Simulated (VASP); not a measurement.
# V (P3_121) in VASP: notebook, part 2 of 2

VASP 6.6.1.

**3. Relaxation of cell and atoms, r2SCAN**

The input, POSCAR:

```
V
1.0
    3.5089318195      0.0000000000      0.0000000000
   -1.7544659098      3.0388240959      0.0000000000
    0.0000000000      0.0000000000      3.9810006102
V
3
Direct
    0.2254000000      0.0000000000      0.3333333333
    0.0000000000      0.2254000000      0.6666666667
    0.7746000000      0.7746000000      0.0000000000
```

The input, INCAR.step1:

```
SYSTEM = V
PREC     = Accurate       ! precision mode
ENCUT    = 600            ! plane-wave cutoff, eV
ISMEAR   = 0              ! smearing method
SIGMA    = 0.1            ! smearing width, eV
LREAL    = .FALSE.        ! projectors in reciprocal space
LASPH    = .TRUE.         ! aspherical terms in the spheres
NELM     = 60             ! most SCF steps
GGA      = PE             ! functional
ALGO     = Normal         ! electronic algorithm
EDIFF    = 1E-4           ! SCF threshold, eV
LWAVE    = .TRUE.         ! write WAVECAR
LCHARG   = .FALSE.        ! write CHGCAR
```

The input, INCAR.step2:

```
SYSTEM = V
PREC     = Accurate       ! precision mode
ENCUT    = 600            ! plane-wave cutoff, eV
EDIFF    = 1E-6           ! SCF threshold, eV
ISMEAR   = 0              ! smearing method
SIGMA    = 0.1            ! smearing width, eV
LREAL    = .FALSE.        ! projectors in reciprocal space
LASPH    = .TRUE.         ! aspherical terms in the spheres
NELM     = 60             ! most SCF steps
ALGO     = Normal         ! electronic algorithm
ISIF     = 3              ! what is computed and relaxed
LWAVE    = .FALSE.        ! write WAVECAR
LCHARG   = .FALSE.        ! write CHGCAR
METAGGA  = R2SCAN         ! meta-GGA
LMIXTAU  = .TRUE.       
IBRION   = 2              ! ionic algorithm
NSW      = 90             ! ionic steps
EDIFFG   = -0.04          ! ionic threshold
ISTART   = 1
```

The input, KPOINTS:

```
Automatic mesh
0
G
  6 6 4
  0 0 0
```

Potentials or basis: VASP PAW PBE potentials, release 64 (V_sv).

Launch:

```bash
$ cat potpaw_PBE.64/V_sv/POTCAR > POTCAR
$ cp INCAR.step1 INCAR
$ mpirun -np 1 vasp_std > vasp.out
$ cp INCAR.step2 INCAR
$ mpirun -np 1 vasp_std > vasp.out
```

OUTCAR:

```text
SYSTEM = V
   PREC = Accurate
   ENCUT = 600
   EDIFF = 1E-6
   ISMEAR = 0
   LREAL = .FALSE.
   LASPH = .TRUE.
   NELM = 60
   ISIF = 3
   METAGGA = R2SCAN
   IBRION = 2
   NSW = 90
   EDIFFG = -0.04
   ISTART = 1

 ion  position               nearest neighbor table
   1  0.225  0.000  0.333-   3 1.91   2 1.91   3 2.76   3 2.76   2 2.76   2 2.76
   2  0.000  0.225  0.667-   3 1.91   1 1.91   3 2.76   3 2.76   1 2.76   1 2.76
   3  0.775  0.775  0.000-   1 1.91   2 1.91   2 2.76   1 2.76   1 2.76   2 2.76

  LATTYP: Found a hexagonal cell.
 ALAT       =     3.5089318195
 C/A-ratio  =     1.1345334749

  Lattice vectors:

 A1 = (   3.5089318195,   0.0000000000,   0.0000000000)
 A2 = (  -1.7544659098,   3.0388240959,   0.0000000000)
 A3 = (   0.0000000000,   0.0000000000,   3.9810006102)

Analysis of symmetry for initial positions (statically):
=====================================================================
 Subroutine PRICEL returns:
 Original cell was already a primitive cell.

 Routine SETGRP: Setting up the symmetry group for a
 hexagonal supercell.

 Subroutine GETGRP returns: Found  6 space group operations
 (whereof  2 operations were pure point group operations)
 out of a pool of 24 trial point group operations.

The static configuration has the point symmetry C_2 .
 The point group associated with its full space group is D_3 .

Analysis of symmetry for dynamics (positions and initial velocities):
=====================================================================
 Subroutine PRICEL returns:
 Original cell was already a primitive cell.

 Routine SETGRP: Setting up the symmetry group for a
 hexagonal supercell.

 Subroutine GETGRP returns: Found  6 space group operations
 (whereof  2 operations were pure point group operations)
 out of a pool of 24 trial point group operations.

The dynamic configuration has the point symmetry C_2 .
 The point group associated with its full space group is D_3 .

[... 132 lines left out ...]
 Gauss-broadening in eV      SIGMA  =   0.10
  energy-cutoff  :      600.00
  volume of cell :       42.45
 maximum number of plane-waves:      1426
   NGX = 13   NGY = 13   NGZ = 15

--------------------------------------- Ionic step        1  -------------------------------------------

 number of electron      39.0000000 magnetization

 Free energy of the ion-electron system (eV)
  ---------------------------------------------------
  ext. energy  EPLUGINS =         0.00000000
  ---------------------------------------------------
  free energy    TOTEN  =       -37.20661399 eV

  energy without entropy =      -37.18808280  energy(sigma->0) =      -37.19734840

------------------------ aborting loop because EDIFF is reached ----------------------------------------

  FORCE on cell =-STRESS in cart. coord.  units (eV):
  Direction    XX          YY          ZZ          XY          YZ          ZX
  --------------------------------------------------------------------------------------
  -------------------------------------------------------------------------------------
  Total        5.1866516      5.1866516      8.2140540     -0.0000000      0.0000000      0.0000000
  in kB      195.7604357    195.7604357    310.0240605     -0.0000000      0.0000000      0.0000000
  external PRESSURE =     233.8483106 kB  Pullay stress =       0.0000000 kB
[... 92 lines left out ...]
  FREE ENERGIE OF THE ION-ELECTRON SYSTEM (eV)
  ---------------------------------------------------
  free  energy   TOTEN  =       -38.6485845299 eV

  energy  without entropy=      -38.6282535672  energy(sigma->0) =      -38.63841905

 E-fermi :  10.3790     XC(G=0): -14.3871

 val. band max:       10.3752738546   @ k =   0.5000   0.0000   0.0000
 cond. band min:      10.3814220908   @ k =   0.3333  -0.0000   0.0000
 fundamental gap:      0.0061482362
 Fermi energy:        10.3790272880

 k-point     1 :       0.0000    0.0000    0.0000
  band No.  band energies     occupation
      1     -55.8765      2.00000
      2     -55.5259      2.00000
      3     -55.5259      2.00000
      4     -28.8476      2.00000
      5     -28.7079      2.00000
      6     -28.7078      2.00000
[... 613 lines left out ...]
     22      12.0898      0.00000
     23      12.5156      0.00000

[... ionic steps 4 to 22 ...]

--------------------------------------- Ionic step       23  -------------------------------------------

 number of electron      38.9999982 magnetization

------------------------ aborting loop because EDIFF is reached ----------------------------------------
[... 69 lines left out ...]
--------------------------------------- Ionic step       25  -------------------------------------------

 number of electron      38.9999999 magnetization

 Free energy of the ion-electron system (eV)
  ---------------------------------------------------
  ext. energy  EPLUGINS =         0.00000000
  ---------------------------------------------------
  free energy    TOTEN  =       -42.47683125 eV

  energy without entropy =      -42.45895843  energy(sigma->0) =      -42.46789484

 E-fermi :   9.8422     XC(G=0): -14.1639

 val. band max:        9.7835671062   @ k =   0.0000   0.3333   0.2500
 cond. band min:       9.8903682993   @ k =   0.1667   0.1667   0.0000
 fundamental gap:      0.1068011931
 Fermi energy:         9.8422420654

 k-point     1 :       0.0000    0.0000    0.0000
  band No.  band energies     occupation
      1     -56.4087      2.00000
      2     -56.1330      2.00000
      3     -56.1330      2.00000
      4     -29.2240      2.00000
      5     -29.2145      2.00000
      6     -29.2145      2.00000
[... 643 lines left out ...]
  FREE ENERGIE OF THE ION-ELECTRON SYSTEM (eV)
  ---------------------------------------------------
  free  energy   TOTEN  =       -42.4768312526 eV

  energy  without entropy=      -42.4589584345  energy(sigma->0) =      -42.46789484

 reached required accuracy - stopping structural energy minimisation
```

OSZICAR.step1:

```text
N       E                     dE             d eps       ncg     rms          rms(c)
DAV:   1     0.645111563838E+03    0.64511E+03   -0.25758E+04  1104   0.217E+03
DAV:   2     0.731816119141E+01   -0.63779E+03   -0.63431E+03  1104   0.700E+02
DAV:   3    -0.224319798175E+02   -0.29750E+02   -0.29455E+02  1522   0.170E+02
DAV:   4    -0.229145994881E+02   -0.48262E+00   -0.48092E+00  1253   0.224E+01
DAV:   5    -0.229255530029E+02   -0.10954E-01   -0.10948E-01  1469   0.290E+00    0.404E+01
DAV:   6    -0.219550409604E+02    0.97051E+00   -0.42275E+00  1245   0.208E+01    0.166E+01
DAV:   7    -0.218867376089E+02    0.68303E-01   -0.36794E-01  1384   0.530E+00    0.584E+00
DAV:   8    -0.218908405111E+02   -0.41029E-02   -0.33194E-02  1340   0.177E+00    0.516E-01
DAV:   9    -0.218894532685E+02    0.13872E-02   -0.56868E-03  1308   0.866E-01    0.935E-02
DAV:  10    -0.218894944917E+02   -0.41223E-04   -0.56439E-04  1287   0.280E-01
   1 F= -.21889494E+02 E0= -.21880766E+02  d E =-.174578E-01
```

It took 50 min on 1 thread of Intel Xeon Platinum 8375C at 2.90GHz (Ice Lake), shared host; peak memory 0.19 GiB.

Results:

| Item | Value |
| --- | --- |
| Free energy | -42.4768 eV |
| Relaxed volume | 13.25 Å³/atom |
| Relaxed cell | a = 4.145 Å, b = 4.145 Å, c = 2.670 Å, α = 90.00°, β = 90.00°, γ = 120.00° |
| Space group after relaxing (to 0.1 Å) | R-3m (No. 166) |
| Energy gained by relaxing | 1756.7 meV/atom |
| Ionic steps | 25 |
| Pressure after relaxing | 0.1 GPa |
| Largest force after relaxing | 0.028 eV/Å |
| Band gap on the k mesh | zero (an odd number of electrons rules out a gap without spin polarisation) |

Forces on the atoms (eV/Å):
```
V   -0.028  0.000  0.000
V    0.014 -0.024  0.000
V    0.014  0.024  0.000
```

Step by step:
```
step  energy change (eV)  largest force (eV/Å)  pressure (GPa)  volume (Å³)
   1              0.0000                5.0817           23.38        42.45
   2             -1.2118                1.0172          -21.35        56.41
   3             -1.4420                1.7905          -12.10        50.76
   4             -2.3590                1.4658           -3.64        44.84
   5             -2.5402                0.2423           10.09        40.66
   6             -2.5616                0.6443            5.65        41.73
   7             -2.5620                0.5760            6.36        41.54
   8             -2.7158                0.5843            0.61        42.98
   9             -2.7197                0.7592           -0.44        43.26
  10             -2.9270                1.1231           -3.29        43.86
  11             -3.6944                1.8004          -10.43        45.07
  12             -3.8766                1.9147           -4.38        44.40
  13             -4.0129                2.2176          -10.82        45.27
  14             -4.2186                2.1907           -8.84        44.47
  15             -4.2847                2.1761           -7.19        43.91
  16             -4.2635                1.9678           -0.88        42.62
  17             -4.2955                2.1394           -5.20        43.41
  18             -4.4901                2.0625           -4.28        42.71
  19             -4.9530                1.4777           -0.09        40.65
  20             -5.0586                0.0038           18.52        36.66
  21             -5.1619                0.5939            9.29        38.25
  22             -5.2518                0.1648           -1.95        40.17
  23             -5.2518                0.1641           -1.99        40.18
  24             -5.2662                0.0901           -0.91        39.93
  25             -5.2702                0.0278            0.07        39.74
```

Final structure:
```
CELL_PARAMETERS angstrom
4.14524 0.00000 0.00000
-2.07262 3.58988 0.00000
0.00000 0.00000 2.67030
ATOMIC_POSITIONS crystal
V 0.33448 0.00000 0.33333
V 0.00000 0.33448 0.66667
V 0.66552 0.66552 0.00000
```

Levels at points of the mesh, in eV from the Fermi level:
```tsv
k point	band 18	band 19	band 20	band 21	band 22	band 23
(0.00, 0.00, 0.00)	-0.92	-0.91	0.27	0.27	0.98	2.80
(0.50, 0.00, 0.00)	-0.40	-0.17	-0.14	1.86	1.87	1.93
(0.00, 0.00, 0.50)	-1.20	-1.20	-1.20	3.12	3.12	3.12
(0.50, 0.00, 0.50)	-1.23	-0.09	-0.06	1.31	2.33	2.35
```

Caveat: the k points lie up to 0.59 Å⁻¹ apart in the final cell, too coarse for converged energies and pressures of a metal; a cell axis changed by over 15 % at a fixed basis, so the end point is rough; the PAW data sets were made with another functional, which shifts forces and pressure a little.

The gap in the log of VASP goes by the Fermi energy; the results here count the filled bands.